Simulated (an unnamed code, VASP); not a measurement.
One calculation of CrAgO2, two programs

Contents of INCAR:

```
SYSTEM = CrAgO2
PREC = Accurate
ENCUT = 520
EDIFF = 1E-6
ISMEAR = -1
SIGMA = 0.025
LREAL = .False.
LASPH = .True.
NELM = 150
ALGO = Normal
ISIF = 2
LWAVE = .False.
LCHARG = .False.
ISPIN = 2
MAGMOM = 2.4 0 0 0
LORBIT = 11
LMAXMIX = 4
NBANDS = 30
```

File KPOINTS:

```
Automatic mesh
0
Gamma
  10 10 10
  0 0 0
```

POSCAR

```
CrAgO2
1.0
    1.5312726905      0.8840807001      5.8615000000
   -1.5312726905      0.8840807001      5.8615000000
    0.0000000000     -1.7681614001      5.8615000000
Cr Ag O
1 1 2
Direct
    0.5000000000      0.5000000000      0.5000000000
    0.0000000000      0.0000000000      0.0000000000
    0.1119000000      0.1119000000      0.1119000000
    0.8881000000      0.8881000000      0.8881000000
```

Input for the unnamed code:

```yaml
crystal:
  lattice:
    - [1.5312726905, 0.8840807001, 5.8615]
    - [-1.5312726905, 0.8840807001, 5.8615]
    - [0.0, -1.7681614001, 5.8615]
  atoms:
    - { symbol: Cr, position: [0.5, 0.5, 0.5], spin: 2.4 }
    - { symbol: Ag, position: [0.0, 0.0, 0.0] }
    - { symbol: O, position: [0.1119, 0.1119, 0.1119] }
    - { symbol: O, position: [0.8881, 0.8881, 0.8881] }
magnetization:
  spin_polarized: true
kpoints:
  mp_grid: { grid: [10, 10, 10] }
scf:
  occupations: { method: fermi_dirac, width: 0.025 }
  lower_state_search: "off"
hamiltonian:
  xc: lda
  pseudopotentials: { kind: paw }
output:
  eigenvalues: false
  eigenstates:
    nscf_kmesh: { grid: [15, 15, 15] }
    top_band: c45
    magnetocrystalline_anisotropy:
      directions: [[0.0, 0.0, 1.0], [1.0, 0.0, 0.0], [0.8660254, 0.5, 0.0]]
```

Change from the starting cell: stretched by -5 % along [0.0, 0.0, 1.0] at fixed volume; anisotropy by the force theorem, PAW files.

Alike in both runs: task single point; functional LDA; k mesh 10 × 10 × 10; occupations fermi-dirac, width 0.025 eV; collinear spin.

|  | VASP | unnamed code |
| --- | --- | --- |
| version | VASP 6.6.1 | unnamed code |
| potentials or method | VASP PAW LDA potentials, release 64 (Cr_pv, Ag, O) | PAW with the unnamed code's default frozen-core files, scalar-relativistic |
| plane-wave cutoff (eV) | 520 | 420 |
| valence electrons in the cell | 35 | 45 |

The unnamed code gave:

* net moment per atom (μB): 0.75
* size of the moment on the site where the two differ most (μB): 2.42

Task: What did VASP give for the same quantities?

Result: net moment per atom (μB): 0.75; size of the moment on the site where the two differ most (μB): 2.82.

LDA's correlation is that of Perdew and Zunger in VASP and of Perdew and Wang (1992) in the unnamed code. Site moments also hang on the region over which each program counts them. VASP's potentials hold 35 valence electrons a cell and the unnamed code's 45, so a difference there can come from the potentials and not from the codes.

Cost of the runs:

|  | unnamed code | VASP |
| --- | --- | --- |
| wall time | 124 s | not given |
| run on | 2 threads | 1 core |
| processor | Intel Xeon Platinum 8259CL (Skylake/Cascade Lake) | Intel Xeon 6975P-C (Granite Rapids) |
| launch command | `dft run input.yaml --threads 2 --pin off --max-ram 6144MiB --backend cpu --events-out ev --progress --plain --runs-dir out` | `mpirun -np 1 vasp_std > vasp.out` |

Each time is that of a single run on a host shared with other jobs, which can slow it. A run may also have computed things that aren't shown. The unnamed code was a development build.
